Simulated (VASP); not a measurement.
# Ni (Im-3m) in VASP: a series of runs, part 2 of 2

VASP 6.6.1. Earlier steps stand in the parts before.

## (3) Single point, PBEsol, collinear spin, ferromagnetic start

This run uses another cell than the first one, of 10.60 Å³/atom.

Contents of INCAR:

```
SYSTEM = Ni
PREC     = Accurate       ! precision mode
ENCUT    = 520            ! plane-wave cutoff, eV
EDIFF    = 1E-6           ! SCF threshold, eV
ISMEAR   = 0              ! smearing method
SIGMA    = 0.1            ! smearing width, eV
LREAL    = .FALSE.        ! projectors in reciprocal space
LASPH    = .TRUE.         ! aspherical terms in the spheres
NELM     = 150            ! most SCF steps
ALGO     = Normal         ! electronic algorithm
ISIF     = 2              ! what is computed and relaxed
LWAVE    = .FALSE.        ! write WAVECAR
LCHARG   = .FALSE.        ! write CHGCAR
ISPIN    = 2              ! spin polarisation
MAGMOM   = 0.6            ! initial moments
LORBIT   = 11             ! projections on sites
LMAXMIX  = 4              ! l up to which the mixer works
GGA      = PS             ! functional
NBANDS   = 15             ! bands
```

Contents of KPOINTS:

```
regular mesh
0
G
  22 22 22
  0 0 0
```

Contents of POSCAR:

```
Ni
1.0
   -1.3837154700      1.3837154700      1.3837154700
    1.3837154700     -1.3837154700      1.3837154700
    1.3837154700      1.3837154700     -1.3837154700
Ni
1
Direct
    0.0000000000      0.0000000000      0.0000000000
```

Potentials or basis: VASP PAW PBE potentials, release 64 (Ni).

Run with:

```sh
cat potpaw_PBE.64/Ni/POTCAR > POTCAR
mpirun -np 1 vasp_std > vasp.out
```

OUTCAR:

```text
SYSTEM = Ni
   PREC = Accurate
   ENCUT = 520
   EDIFF = 1E-6
   ISMEAR = 0
   LREAL = .FALSE.
   LASPH = .TRUE.
   NELM = 150
   ISIF = 2
   ISPIN = 2
   LORBIT = 11
   GGA = PS

 ion  position               nearest neighbor table
   1  0.000  0.000  0.000-

  LATTYP: Found a body centered cubic cell.
 ALAT       =     2.7674309400

  Lattice vectors:

 A1 = (  -1.3837154700,   1.3837154700,   1.3837154700)
 A2 = (   1.3837154700,  -1.3837154700,   1.3837154700)
 A3 = (   1.3837154700,   1.3837154700,  -1.3837154700)

Analysis of symmetry for initial positions (statically):
=====================================================================
 Subroutine PRICEL returns:
 Original cell was already a primitive cell.

 Routine SETGRP: Setting up the symmetry group for a
 body centered cubic supercell.

 Subroutine GETGRP returns: Found 48 space group operations
 (whereof 48 operations were pure point group operations)
 out of a pool of 48 trial point group operations.

The static configuration has the point symmetry O_h .

Analysis of symmetry for dynamics (positions and initial velocities):
=====================================================================
 Subroutine PRICEL returns:
 Original cell was already a primitive cell.

 Routine SETGRP: Setting up the symmetry group for a
 body centered cubic supercell.

 Subroutine GETGRP returns: Found 48 space group operations
 (whereof 48 operations were pure point group operations)
 out of a pool of 48 trial point group operations.

The dynamic configuration has the point symmetry O_h .

Analysis of structural, dynamic, and magnetic symmetry:
=====================================================================
 Subroutine PRICEL returns:
 Original cell was already a primitive cell.

 Routine SETGRP: Setting up the symmetry group for a
 body centered cubic supercell.

 Subroutine GETGRP returns: Found 48 space group operations
 (whereof 48 operations were pure point group operations)
 out of a pool of 48 trial point group operations.

The overall configuration has the point symmetry O_h .

 Subroutine INISYM returns: Found 48 space group operations
 (whereof 48 operations are pure point group operations),
 and found     1 'primitive' translations

----------------------------------------------------------------------------------------

                                     Primitive cell

  volume of cell :      10.5974

  direct lattice vectors                    reciprocal lattice vectors
    -1.383715470  1.383715470  1.383715470     0.000000000  0.361345964  0.361345964
     1.383715470 -1.383715470  1.383715470     0.361345964  0.000000000  0.361345964
     1.383715470  1.383715470 -1.383715470     0.361345964  0.361345964  0.000000000

  length of vectors
     2.396665497  2.396665497  2.396665497     0.511020363  0.511020363  0.511020363

  position of ions in fractional coordinates (direct lattice)
     0.000000000  0.000000000  0.000000000

  ion indices of the primitive-cell ions
   primitive index   ion index
                 1           1

----------------------------------------------------------------------------------------

 KPOINTS: regular mesh

Automatic generation of k-mesh.
 Grid dimensions read from file:
 generate k-points for:   22   22   22

 Generating k-lattice:
[... 71 lines left out ...]
   TEBEG  =    0.0;   TEEND  =   0.0 temperature during run
   PSTRESS=    0.0 pullay stress
   NELECT =      10.0000    total number of electrons
   NUPDOWN=      -1.0000    fix difference up-down
   EMIN   =  10.00;   EMAX   =-10.00  energy-range for DOS
   EFERMI =   0.00;   METHOD = LEGACY
   ISMEAR =     0;   SIGMA  =   0.10  broadening in eV -4-tet -1-fermi 0-gaus
   EFERMI_NEDOS =   21; number of points for ismear=-14 and -15
   IALGO  =     38    algorithm
   IMIX   =      4    mixing-type and parameters
     AMIX     =   0.40;   BMIX     =  1.00
     AMIX_MAG =   1.60;   BMIX_MAG =  1.00
  volume/ion in A,a.u.               =      10.60        71.51
  Fermi-wavevector in a.u.,A,eV,Ry     =   1.605738  3.034405 35.081190  2.578395
  Thomas-Fermi vector in A             =   2.702037
   LORBIT       =     11    0 simple, 1 ext, 2 COOP (PROOUT), +10 PAW based schemes
   GGA     = PS    functional components
   LHFCALC =     F    Hartree Fock is set to
   AEXX    =    0.0000 exact exchange contribution
   IVDW    =     0    specifies the selected vdW correction
   LEPSILON=     F    determine dielectric tensor
   LRPA    =     F    only Hartree local field effects (RPA)
 spin polarized calculation
 Gauss-broadening in eV      SIGMA  =   0.10
  energy-cutoff  :      520.00
  volume of cell :       10.60
 maximum number of plane-waves:       321
 NGX is ok and might be reduce to    18

 number of electron      10.0000004 magnetization       0.5229821

 Free energy of the ion-electron system (eV)
  ---------------------------------------------------
  ext. energy  EPLUGINS =         0.00000000
  ---------------------------------------------------
  free energy    TOTEN  =        -6.03724773 eV

  energy without entropy =       -6.03010134  energy(sigma->0) =       -6.03367454

 E-fermi :   9.4204     XC(G=0): -13.5869

 val. band max:        9.4195204054   @ k =   0.5000   0.5000   0.0909
 cond. band min:       9.4244544315   @ k =  -0.4091   0.4091   0.4091
 fundamental gap:      0.0049340260
 Fermi energy:         9.4203752438

 spin component 1

 k-point     1 :       0.0000    0.0000    0.0000
  band No.  band energies     occupation
      1       0.3180      1.00000
      2       7.0963      1.00000
      3       7.0963      1.00000
      4       7.0963      1.00000
      5       8.5649      1.00000
      6       8.5649      1.00000
      7      36.1390      0.00000
      8      36.1390      0.00000
      9      36.1390      0.00000
     10      41.2065      0.00000
     11      41.2065      0.00000
     12      42.4249      0.00000
     13      42.4249      0.00000
     14      42.4249      0.00000
[... 403 lines left out ...]
      4       7.8607      1.00000
      5       8.3024      1.00000
      6       8.6321      1.00000
      7      29.0452      0.00000
      8      30.8309      0.00000
      9      34.4737      0.00000
     10      36.1920      0.00000
     11      39.5060      0.00000
     12      40.6828      0.00000
     13      45.1315      0.00000
     14      45.6194      0.00000
     15      50.0205      0.00000

 [... further k-points ...]

 spin component 2

 k-point     1 :       0.0000    0.0000    0.0000
  band No.  band energies     occupation
      1       0.3240      1.00000
      2       7.7114      1.00000
      3       7.7114      1.00000
      4       7.7115      1.00000
      5       9.0372      1.00000
      6       9.0372      1.00000
      7      36.0741      0.00000
      8      36.0741      0.00000
      9      36.0741      0.00000
     10      41.1689      0.00000
     11      41.1689      0.00000
     12      42.5932      0.00000
     13      42.5932      0.00000
     14      42.5932      0.00000
[... 403 lines left out ...]
      4       8.4950      1.00000
      5       8.7784      1.00000
      6       9.1101      0.99999
      7      29.1171      0.00000
      8      30.8940      0.00000
      9      34.5900      0.00000
     10      36.1855      0.00000
     11      39.5531      0.00000
     12      40.7615      0.00000
     13      45.2280      0.00000
     14      45.6354      0.00000
     15      50.1779      0.00000

 [... further k-points ...]

------------------------ aborting loop because EDIFF is reached ----------------------------------------

  FORCE on cell =-STRESS in cart. coord.  units (eV):
  Direction    XX          YY          ZZ          XY          YZ          ZX
  --------------------------------------------------------------------------------------
  -------------------------------------------------------------------------------------
  Total       -0.1943708     -0.1943708     -0.1943708     -0.0000000     -0.0000000      0.0000000
  in kB      -29.3860575    -29.3860575    -29.3860575     -0.0000000     -0.0000000      0.0000000
  external PRESSURE =     -29.3860575 kB  Pullay stress =       0.0000000 kB

 VOLUME and BASIS-vectors are now :
 -----------------------------------------------------------------------------
  energy-cutoff  :      520.00
  volume of cell :       10.60
      direct lattice vectors                 reciprocal lattice vectors
    -1.383715470  1.383715470  1.383715470     0.000000000  0.361345964  0.361345964
     1.383715470 -1.383715470  1.383715470     0.361345964  0.000000000  0.361345964
     1.383715470  1.383715470 -1.383715470     0.361345964  0.361345964  0.000000000

 POSITION                                       TOTAL-FORCE (eV/Angst)
 -----------------------------------------------------------------------------------
      0.00000      0.00000      0.00000         0.000000      0.000000      0.000000
 -----------------------------------------------------------------------------------
    total drift:                                0.000000      0.000000      0.000000

  FREE ENERGIE OF THE ION-ELECTRON SYSTEM (eV)
  ---------------------------------------------------
  free  energy   TOTEN  =        -6.0372477320 eV

  energy  without entropy=       -6.0301013436  energy(sigma->0) =       -6.03367454

 total charge

# of ion       s       p       d       tot
------------------------------------------
    1        0.505   0.517   8.344   9.366

 magnetization (x)

# of ion       s       p       d       tot
------------------------------------------
    1       -0.004  -0.015   0.547   0.528
```

Wall time 41 s (1 thread of Intel Xeon 6975P-C (Granite Rapids), shared host); peak memory 0.19 GiB.

Results:

```yaml
Free_energy: -6.0372 eV
Pressure: -2.9 GPa
Net_moment: 0.52 μB per cell
Site_moments: Ni +0.53 μB
Valence_electrons_inside_the_program's_atomic_spheres: Ni 9.37
```

Levels at points of the mesh, in eV from the Fermi level:
Spin up:
```tsv
k point	band 2	band 3	band 4	band 5	band 6	band 7	band 8	band 9
(0.00, 0.00, 0.00)	-2.32	-2.32	-2.32	-0.86	-0.86	26.72	26.72	26.72
(0.50, 0.00, 0.00)	-3.28	-0.94	-0.69	0.02	0.21	6.69	19.33	20.38
(0.50, 0.50, 0.50)	-4.31	-0.21	-0.21	-0.21	9.90	9.90	9.90	15.93
```
Spin down:
```csv
k point,band 2,band 3,band 4,band 5,band 6,band 7,band 8,band 9
"(0.00, 0.00, 0.00)",-1.71,-1.71,-1.71,-0.38,-0.38,26.65,26.65,26.65
"(0.50, 0.00, 0.00)",-2.72,-0.41,-0.21,0.20,0.72,7.02,19.29,20.49
"(0.50, 0.50, 0.50)",-3.99,0.48,0.48,0.48,9.95,9.95,9.95,16.06
```

Caveat: the PAW data sets were made with another functional, which shifts forces and pressure a little.

## (4) Single point, PBEsol, collinear spin, ferromagnetic start (10.77 Å³/atom)

This run uses another cell than the first one, of 10.77 Å³/atom.

Contents of INCAR:

```
  PREC = Accurate
  ENCUT = 520
  EDIFF = 1E-7
  ISMEAR = 0
  SIGMA = 0.1
  LREAL = F
  LASPH = T
  NELM = 150
  ALGO = Normal
  ISIF = 2
  LWAVE = F
  LCHARG = F
  ISPIN = 2
  MAGMOM = 0.6
  LORBIT = 11
  LMAXMIX = 4
  GGA = PS
  NBANDS = 15
```

Contents of KPOINTS:

```
regular mesh
0
Gamma
  22 22 22
```

Contents of POSCAR:

```
Ni
1.0
   -1.3911776559      1.3911776559      1.3911776559
    1.3911776559     -1.3911776559      1.3911776559
    1.3911776559      1.3911776559     -1.3911776559
Ni
1
Direct
    0.0000000000      0.0000000000      0.0000000000
```

Run with:

```sh
cat potpaw_PBE.64/Ni/POTCAR > POTCAR
mpirun -np 1 vasp_std > vasp.out
```

It took 48 s on 1 thread of Intel Xeon 6975P-C (Granite Rapids), shared host; peak memory 0.19 GiB.

Results (log left out):

```yaml
Free_energy: -6.0324 eV
Pressure: -6.1 GPa
Net_moment: 0.53 μB per cell
Site_moments: Ni +0.54 μB
Valence_electrons_inside_the_program's_atomic_spheres: Ni 9.34
```

Levels at points of the mesh, in eV from the Fermi level:
Spin up:
```csv
k point,band 3,band 4,band 5,band 6,band 7,band 8
"(0.00, 0.00, 0.00)",-2.29,-2.29,-0.85,-0.85,26.55,26.55
"(0.50, 0.00, 0.00)",-0.93,-0.70,-0.01,0.23,6.56,19.18
"(0.50, 0.50, 0.50)",-0.23,-0.23,-0.23,9.80,9.80,9.80
```
Spin down:
| k point | band 1 | band 2 | band 3 | band 4 | band 5 | band 6 | band 7 | band 8 | band 9 | band 10 |
| --- | --- | --- | --- | --- | --- | --- | --- | --- | --- | --- |
| (0.00, 0.00, 0.00) | -8.99 | -1.66 | -1.66 | -1.66 | -0.37 | -0.37 | 26.48 | 26.48 | 26.48 | 31.46 |
| (0.50, 0.00, 0.00) | -4.31 | -2.65 | -0.39 | -0.20 | 0.22 | 0.71 | 6.89 | 19.14 | 20.24 | 24.05 |
| (0.50, 0.50, 0.50) | -3.89 | -3.89 | 0.48 | 0.48 | 0.48 | 9.84 | 9.84 | 9.84 | 15.90 | 15.90 |

Caveat: the cell stands under tension; the PAW data sets were made with another functional, which shifts forces and pressure a little.

## (5) The runs side by side

| cell | gap on the mesh (eV) | pressure (GPa) | moment (μB) |
| --- | --- | --- | --- |
| a = 2.362 Å, angles 109.5°, 1 atom | none | 7.3 | 0.49 |
| a = 2.397 Å, angles 109.5°, 1 atom | none | -2.9 | 0.52 |
| a = 2.410 Å, angles 109.5°, 1 atom | none | -6.1 | 0.53 |

Alike in all rows: task single point; level PBEsol; potentials or basis VASP PAW PBE potentials, release 64 (Ni); spin collinear, ferromagnetic start; k mesh 22 × 22 × 22; cutoff (eV) 520; smearing gaussian 0.1 eV.

Caveats: the PAW data sets were made with another functional, which shifts forces and pressure a little; the cell stands under pressure (at least some runs); the cell stands under tension (at least some runs).

Total energies depend on the potentials used, so only differences within one code and one set of settings carry meaning.
